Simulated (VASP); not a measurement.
Crystal: Lu5Ta3.

```xyz
8
Lattice="4.3466 0.0000 0.0000 0.0000 4.3466 0.0000 0.0000 0.0000 9.2904" Properties=species:S:1:pos:R:3 pbc="T T T"
Lu    0.0000    2.1733    2.3271
Lu    0.0000    2.1733    6.9633
Lu    2.1733    0.0000    2.3271
Lu    2.1733    0.0000    6.9633
Lu    0.0000    0.0000    0.0000
Ta    0.0000    0.0000    4.6452
Ta    2.1733    2.1733    0.0000
Ta    2.1733    2.1733    4.6452
```

The cell was generated, and may not be a known phase.

| Quantity | Value |
| --- | --- |
| Program | VASP 6.6.1 |
| Task | relaxation of cell and atoms |
| Functional | PBE |
| Potentials or basis | VASP PAW PBE potentials, release 64 (Lu, Ta_pv) |
| Cutoff | 600 eV |
| k mesh | 4 × 4 × 2 |
| Occupations | gaussian, width 0.1 eV |
| Spin | no spin polarisation |

At the start: pressure 6.1 GPa; volume 21.94 Å³/atom.

Task: Where does the relaxation end?

Result: Over 8 steps the energy falls by 41.0 meV/atom and the volume is 23.60 Å³/atom (+7.5 %); space group P4/mmm (No. 123, to 0.1 Å) before and after.

The path:
```tsv
step	energy change (eV)	largest force (eV/Å)	pressure (GPa)	volume (Å³)
1	0.0000	0.5512	6.11	175.52
2	-0.1624	0.4293	-3.70	197.63
3	-0.2584	0.4671	-0.29	188.81
4	-0.2583	0.4658	-0.45	189.08
5	-0.3007	0.3072	-0.36	188.95
6	-0.3252	0.0514	0.01	188.74
7	-0.3252	0.0583	0.01	188.74
8	-0.3281	0.0329	-0.04	188.76
```

Final structure:
```yaml
crystal:
  lattice:
    - [4.48809, 0.00000, 0.00000]
    - [0.00000, 4.48809, 0.00000]
    - [0.00000, 0.00000, 9.37103]
  atoms:
    - { symbol: Lu, position: [0.00000, 0.50000, 0.25881] }
    - { symbol: Lu, position: [0.00000, 0.50000, 0.74119] }
    - { symbol: Lu, position: [0.50000, 0.00000, 0.25881] }
    - { symbol: Lu, position: [0.50000, 0.00000, 0.74119] }
    - { symbol: Lu, position: [0.00000, 0.00000, 0.00000] }
    - { symbol: Ta, position: [0.00000, 0.00000, 0.50000] }
    - { symbol: Ta, position: [0.50000, 0.50000, 0.00000] }
    - { symbol: Ta, position: [0.50000, 0.50000, 0.50000] }
```

Caveat: the k points lie up to 0.35 Å⁻¹ apart in the final cell, too coarse for converged energies and pressures of a metal.

Time and hardware: the PBE cell relaxation behind this (8 atoms in its input) took 20 min on one MPI rank of Intel Xeon 6975P-C (Granite Rapids). The command was `mpirun -np 1 vasp_std > vasp.out`. The host was shared with other jobs.
